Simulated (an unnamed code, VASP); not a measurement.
This is a calculation of MnO for VASP 6.6.1.

Contents of POSCAR:

```
MnO
1.0
    0.0000000000      2.2386359976      2.2386359976
    2.2386359976      0.0000000000      2.2386359976
    2.2386359976      2.2386359976      0.0000000000
Mn O
1 1
Direct
    0.0000000000      0.0000000000      0.0000000000
    0.5000000000      0.5000000000      0.5000000000
```

The input INCAR.step1:

```
SYSTEM = MnO
  ALGO = Normal
  EDIFF = 1E-5
  ENCUT = 520
  GGA = PE
  ISIF = 2
  ISMEAR = -1
  ISPIN = 2
  KPAR = 4
  LASPH = .TRUE.
  LCHARG = .FALSE.
  LMAXMIX = 4
  LORBIT = 11
  LREAL = .FALSE.
  LWAVE = .TRUE.
  MAGMOM = 4 0
  NBANDS = 20
  NELM = 150
  PREC = Accurate
  SIGMA = 0.05
```

The input INCAR.step2:

```
SYSTEM = MnO
  ALGO = Normal
  EDIFF = 1E-6
  ENCUT = 520
  GGA = PE
  HFSCREEN = 0.2079
  ISIF = 2
  ISMEAR = -1
  ISPIN = 2
  ISTART = 1
  KPAR = 4
  LASPH = .TRUE.
  LCHARG = .FALSE.
  LHFCALC = .TRUE.
  LMAXMIX = 4
  LORBIT = 11
  LREAL = .FALSE.
  LWAVE = .FALSE.
  MAGMOM = 4 0
  NBANDS = 20
  NELM = 150
  PREC = Accurate
  PRECFOCK = Normal
  SIGMA = 0.05
```

The input KPOINTS:

```
k-points
0
G
  6 6 6
  0 0 0
```

Potentials or basis: VASP PAW PBE potentials, release 64 (Mn_pv, O).

Run with:

```console
$ cat potpaw_PBE.64/Mn_pv/POTCAR potpaw_PBE.64/O/POTCAR > POTCAR
$ cp INCAR.step1 INCAR
$ mpirun -np 4 vasp_std > vasp.out
$ cp INCAR.step2 INCAR
$ mpirun -np 4 vasp_std > vasp.out
```

Task: Translate it to the unnamed code. Potentials there: unnamed-code PAW.

Result: As run (the cutoff follows the program's own potentials):

The input input:

```
crystal:
  lattice:
    - [0.0, 2.2386359976, 2.2386359976]
    - [2.2386359976, 0.0, 2.2386359976]
    - [2.2386359976, 2.2386359976, 0.0]
  atoms:
    - { symbol: Mn, position: [0.0, 0.0, 0.0], spin: 4.0 }
    - { symbol: O, position: [0.5, 0.5, 0.5] }
hamiltonian:
  xc: hse06
  pseudopotentials: { kind: paw }
magnetization:
  spin_polarized: true
kpoints:
  mp_grid: { grid: [6, 6, 6] }
scf:
  occupations: { method: fermi_dirac, width: 0.05 }
output:
  forces: true
  stress: true
  eigenvalues: true
```

Both were run:

|  | VASP | unnamed code | unnamed code less VASP |
| --- | --- | --- | --- |
| gap on the k mesh at the Fermi level (eV) | 1.21 | 1.20 | -0.004 |
| least direct gap on the mesh (eV) | 3.88 | 3.89 | +0.004 |
| pressure (GPa) | -1.8 | -2.4 | -0.53 |
| net moment per atom (μB) | 2.50 | 2.50 | +0.002 |
| size of the moment on the site where the two differ most (μB) | 4.59 | 4.32 | -0.268 |

Site moments also hang on the region over which each program counts them. VASP's potentials hold 19 valence electrons a cell and the unnamed code's 21, so a difference there can come from the potentials and not from the codes.

Noted on the unnamed code's run: the magnetic or orbital state may not be the lowest.

Cost of the runs:

- unnamed code: 36 s of wall time on 1 NVIDIA H100 GPU, with 2 threads of an AMD EPYC 7R13 (Zen 3).

Each run was timed once on a host shared with other jobs, which can slow it. A run may also have computed things that aren't shown. The unnamed code was a development build.
